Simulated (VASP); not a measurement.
# TlVSe3 (Pm-3m) in VASP: notebook, part 2 of 2

VASP 6.6.1. The steps go on from the part before.

### 3 Single point, PBE, collinear spin, ferromagnetic start

This run uses another cell than the first one, of 25.09 Å³/atom, 1.045 times its volume.

The input, INCAR:

```
SYSTEM = TlVSe3
PREC = Accurate
ENCUT = 520
EDIFF = 1E-7
ISMEAR = 0
SIGMA = 0.1
LREAL = .FALSE.
LASPH = .TRUE.
NELM = 150
ALGO = Normal
ISIF = 2
LWAVE = .FALSE.
LCHARG = .TRUE.
ISPIN = 2
MAGMOM = 2 0 0 0 0
LORBIT = 11
LMAXMIX = 4
GGA = PE
LELF = .TRUE.
LVHAR = .TRUE.
NBANDS = 34
```

The input, KPOINTS:

```
regular mesh
0
G
  4 4 4
  0 0 0
```

The input, POSCAR:

```
TlVSe3
1.0
    5.0061371500      0.0000000000      0.0000000000
    0.0000000000      5.0061371500      0.0000000000
    0.0000000000      0.0000000000      5.0061371500
V Tl Se
1 1 3
Direct
    0.0000000000      0.0000000000      0.0000000000
    0.5000000000      0.5000000000      0.5000000000
    0.5000000000      0.0000000000      0.0000000000
    0.0000000000      0.5000000000      0.0000000000
    0.0000000000      0.0000000000      0.5000000000
```

Potentials or basis: VASP PAW PBE potentials, release 64 (V_sv, Tl_d, Se).

On the command line:

```console
> cat potpaw_PBE.64/V_sv/POTCAR potpaw_PBE.64/Tl_d/POTCAR potpaw_PBE.64/Se/POTCAR > POTCAR
> mpirun -np 1 vasp_std > vasp.out
```

OUTCAR:

```text
SYSTEM = TlVSe3
   PREC = Accurate
   ENCUT = 520
   EDIFF = 1E-7
   ISMEAR = 0
   LREAL = .FALSE.
   LASPH = .TRUE.
   NELM = 150
   ISIF = 2
   ISPIN = 2
   LORBIT = 11
   GGA = PE

 ion  position               nearest neighbor table
   1  0.000  0.000  0.000-   3 2.50   4 2.50   5 2.50   5 2.50   4 2.50   3 2.50
   2  0.500  0.500  0.500-
   3  0.500  0.000  0.000-   1 2.50   1 2.50
   4  0.000  0.500  0.000-   1 2.50   1 2.50
   5  0.000  0.000  0.500-   1 2.50   1 2.50

  LATTYP: Found a simple cubic cell.
 ALAT       =     5.0061371500

  Lattice vectors:

 A1 = (   5.0061371500,   0.0000000000,   0.0000000000)
 A2 = (   0.0000000000,   5.0061371500,   0.0000000000)
 A3 = (   0.0000000000,   0.0000000000,   5.0061371500)

Analysis of symmetry for initial positions (statically):
[... 934 lines left out ...]

  FORCE on cell =-STRESS in cart. coord.  units (eV):
  Direction    XX          YY          ZZ          XY          YZ          ZX
  --------------------------------------------------------------------------------------
  -------------------------------------------------------------------------------------
  Total       -1.9685506     -1.9685506     -1.9685506     -0.0000000     -0.0000000     -0.0000000
  in kB      -25.1390541    -25.1390541    -25.1390541     -0.0000000     -0.0000000     -0.0000000
  external PRESSURE =     -25.1390541 kB  Pullay stress =       0.0000000 kB

 VOLUME and BASIS-vectors are now :
 -----------------------------------------------------------------------------
  energy-cutoff  :      520.00
  volume of cell :      125.46
      direct lattice vectors                 reciprocal lattice vectors
     5.006137150  0.000000000  0.000000000     0.199754815  0.000000000  0.000000000
     0.000000000  5.006137150  0.000000000     0.000000000  0.199754815  0.000000000
     0.000000000  0.000000000  5.006137150     0.000000000  0.000000000  0.199754815

 POSITION                                       TOTAL-FORCE (eV/Angst)
 -----------------------------------------------------------------------------------
      0.00000      0.00000      0.00000         0.000000      0.000000      0.000000
      2.50307      2.50307      2.50307         0.000000      0.000000      0.000000
      2.50307      0.00000      0.00000         0.000000      0.000000      0.000000
      0.00000      2.50307      0.00000         0.000000      0.000000      0.000000
      0.00000      0.00000      2.50307         0.000000      0.000000      0.000000
 -----------------------------------------------------------------------------------
    total drift:                               -0.000000      0.000000     -0.000000

  FREE ENERGIE OF THE ION-ELECTRON SYSTEM (eV)
  ---------------------------------------------------
  free  energy   TOTEN  =       -23.1527068495 eV

  energy  without entropy=      -23.1507080897  energy(sigma->0) =      -23.15170747

 total charge

# of ion       s       p       d       tot
------------------------------------------
    1        2.217   6.178   2.934  11.330
    2        1.280   0.146   9.668  11.094
    3        1.470   2.305   0.025   3.800
    4        1.470   2.305   0.025   3.800
    5        1.470   2.305   0.025   3.800
--------------------------------------------------
tot          7.907  13.240  12.677  33.825

 magnetization (x)

# of ion       s       p       d       tot
------------------------------------------
    1       -0.000  -0.000  -0.000  -0.000
    2        0.000  -0.000   0.000   0.000
    3        0.000   0.000  -0.000   0.000
    4        0.000   0.000  -0.000   0.000
    5        0.000   0.000  -0.000   0.000
--------------------------------------------------
tot          0.000   0.000  -0.000  -0.000
```

Run time: 74 s. Hardware: 1 thread of Oxide Virtual Turin-like, shared host; peak memory 0.28 GiB.

Results:

```yaml
Free_energy: -23.1527 eV
Pressure: -2.5 GPa
Band_gap_on_the_k_mesh: zero (filled and empty bands overlap)
Net_moment: 0.00 μB per cell
Valence_electrons_inside_the_program's_atomic_spheres: V 11.33; Tl 11.09; Se 3.80
```

Levels at points of the mesh, in eV from the Fermi level:
Spin up:
| k point | band 20 | band 21 | band 22 | band 23 | band 24 | band 25 |
| --- | --- | --- | --- | --- | --- | --- |
| (0.00, 0.00, 0.00) | -0.71 | -0.71 | -0.71 | -0.33 | -0.33 | -0.33 |
| (0.50, 0.00, 0.00) | -0.69 | -0.47 | -0.32 | -0.32 | 0.19 | 0.69 |
| (0.50, 0.50, 0.00) | -2.17 | -2.17 | 0.58 | 0.66 | 0.85 | 0.85 |
| (0.50, 0.50, 0.50) | 0.47 | 0.47 | 0.47 | 0.57 | 0.57 | 0.57 |
Spin down:
```
           k point  band 20  band 21  band 22  band 23  band 24  band 25
(0.00, 0.00, 0.00)    -0.71    -0.71    -0.71    -0.33    -0.33    -0.33
(0.50, 0.00, 0.00)    -0.69    -0.47    -0.32    -0.32     0.19     0.69
(0.50, 0.50, 0.00)    -2.17    -2.17     0.58     0.66     0.85     0.85
(0.50, 0.50, 0.50)     0.47     0.47     0.47     0.57     0.57     0.57
```

Caveat: spin-orbit coupling is left out, which moves the levels of the heavy elements.

### 4 Relaxation of cell and atoms, PBE

This run uses another cell than the first one, of 25.09 Å³/atom, 1.045 times its volume.

The input, INCAR:

```
PREC     = Accurate       # precision mode
ENCUT    = 600            # plane-wave cutoff, eV
EDIFF    = 1E-6           # SCF threshold, eV
ISMEAR   = 0              # smearing method
SIGMA    = 0.1            # smearing width, eV
LREAL    = F              # projectors in reciprocal space
LASPH    = T              # aspherical terms in the spheres
NELM     = 60             # most SCF steps
ALGO     = Normal         # electronic algorithm
ISIF     = 3              # what is computed and relaxed
LWAVE    = F              # write WAVECAR
LCHARG   = F              # write CHGCAR
GGA      = PE             # functional
IBRION   = 2              # ionic algorithm
NSW      = 100            # ionic steps
EDIFFG   = -0.01          # ionic threshold
```

The input, KPOINTS:

```
Automatic mesh
0
Gamma
  8 8 8
```

POSCAR is that of step 3.

Potentials or basis: VASP PAW PBE potentials, release 64 (V_sv, Tl_d, Se).

On the command line:

```console
> cat potpaw_PBE.64/V_sv/POTCAR potpaw_PBE.64/Tl_d/POTCAR potpaw_PBE.64/Se/POTCAR > POTCAR
> mpirun -np 1 vasp_std > vasp.out
```

OUTCAR:

```text
PREC = Accurate
   ENCUT = 600
   EDIFF = 1E-6
   ISMEAR = 0
   LREAL = F
   LASPH = T
   NELM = 60
   ISIF = 3
   GGA = PE
   IBRION = 2
   NSW = 100
   EDIFFG = -0.01

 ion  position               nearest neighbor table
   1  0.000  0.000  0.000-   3 2.50   4 2.50   5 2.50   5 2.50   4 2.50   3 2.50
   2  0.500  0.500  0.500-
   3  0.500  0.000  0.000-   1 2.50   1 2.50
   4  0.000  0.500  0.000-   1 2.50   1 2.50
   5  0.000  0.000  0.500-   1 2.50   1 2.50

  LATTYP: Found a simple cubic cell.
 ALAT       =     5.0061371500

  Lattice vectors:

 A1 = (   5.0061371500,   0.0000000000,   0.0000000000)
 A2 = (   0.0000000000,   5.0061371500,   0.0000000000)
 A3 = (   0.0000000000,   0.0000000000,   5.0061371500)

Analysis of symmetry for initial positions (statically):
[... 184 lines left out ...]

 val. band max:        4.0862097991   @ k =   0.5000   0.1250   0.0000
 cond. band min:       4.1364064539   @ k =   0.5000   0.3750   0.3750
 fundamental gap:      0.0501966548
 Fermi energy:         4.1110400784

 k-point     1 :       0.0000    0.0000    0.0000
  band No.  band energies     occupation
      1     -61.0695      2.00000
      2     -34.8973      2.00000
      3     -34.8973      2.00000
      4     -34.8973      2.00000
      5      -9.5180      2.00000
      6      -7.9949      2.00000
[... 803 lines left out ...]
--------------------------------------- Ionic step        4  -------------------------------------------

 number of electron      44.0000005 magnetization

 Free energy of the ion-electron system (eV)
  ---------------------------------------------------
  ext. energy  EPLUGINS =         0.00000000
  ---------------------------------------------------
  free energy    TOTEN  =       -23.18306790 eV

  energy without entropy =      -23.16277292  energy(sigma->0) =      -23.17292041

 E-fermi :   4.5503     XC(G=0):  -9.8555

 val. band max:        4.5217446926   @ k =   0.5000   0.1250   0.0000
 cond. band min:       4.5760605824   @ k =   0.5000   0.3750   0.3750
 fundamental gap:      0.0543158898
 Fermi energy:         4.5502814744

 k-point     1 :       0.0000    0.0000    0.0000
  band No.  band energies     occupation
      1     -60.6003      2.00000
      2     -34.4403      2.00000
      3     -34.4403      2.00000
      4     -34.4403      2.00000
      5      -9.3252      2.00000
      6      -7.6690      2.00000
[... 719 lines left out ...]
  FREE ENERGIE OF THE ION-ELECTRON SYSTEM (eV)
  ---------------------------------------------------
  free  energy   TOTEN  =       -23.1830679002 eV

  energy  without entropy=      -23.1627729232  energy(sigma->0) =      -23.17292041

 reached required accuracy - stopping structural energy minimisation
```

Wall time 6.2 min (1 thread of Oxide Virtual Turin-like, shared host); peak memory 0.32 GiB.

Results:

- Free energy: -23.1831 eV
- Relaxed volume: 24.04 Å³/atom
- Relaxed cell: a = 4.935 Å, b = 4.935 Å, c = 4.935 Å, α = 90.00°, β = 90.00°, γ = 90.00°
- Space group after relaxing (to 0.05 Å): Pm-3m (No. 221)
- Energy gained by relaxing: 7.6 meV/atom
- Ionic steps: 4
- Pressure after relaxing: 0.0 GPa
- Band gap on the k mesh: zero (band 22 reaches 4.99 eV, above the bottom of band 23 at 3.84 eV)

The path:
| step | energy change (eV) | largest force (eV/Å) | pressure (GPa) | volume (Å³) |
| --- | --- | --- | --- | --- |
| 1 | 0.0000 | 0.0000 | -2.39 | 125.46 |
| 2 | -0.0350 | 0.0000 | 0.73 | 118.79 |
| 3 | -0.0380 | 0.0000 | -0.07 | 120.32 |
| 4 | -0.0380 | 0.0000 | -0.02 | 120.19 |

Final structure:
```
V Tl Se
1.0
     4.93497    0.00000    0.00000
     0.00000    4.93497    0.00000
     0.00000    0.00000    4.93497
V Tl Se
1 1 3
Direct
  0.00000 0.00000 0.00000
  0.50000 0.50000 0.50000
  0.50000 0.00000 0.00000
  0.00000 0.50000 0.00000
  0.00000 0.00000 0.50000
```

Caveat: spin-orbit coupling is left out, which moves the levels of the heavy elements; the run has no spin polarisation.

### 5 Summary

```csv
task,spin,cell,k mesh,cutoff (eV),gap on the mesh (eV),pressure (GPa)
single point,off,"a = 4.933 Å, 5 atoms",8 × 8 × 8,520,none,0.1
single point,"collinear, ferromagnetic start","a = 5.006 Å, 5 atoms",4 × 4 × 4,520,none,-2.5
relaxation of cell and atoms,off,"relaxed from a = 5.006 Å, 5 atoms",8 × 8 × 8,600,none,0.0
```

Alike in all rows: level PBE; potentials or basis VASP PAW PBE potentials, release 64 (V_sv, Tl_d, Se); smearing gaussian 0.1 eV.

Caveats: spin-orbit coupling is left out, which moves the levels of the heavy elements.

Total energies depend on the potentials used, so only differences within one code and one set of settings carry meaning.
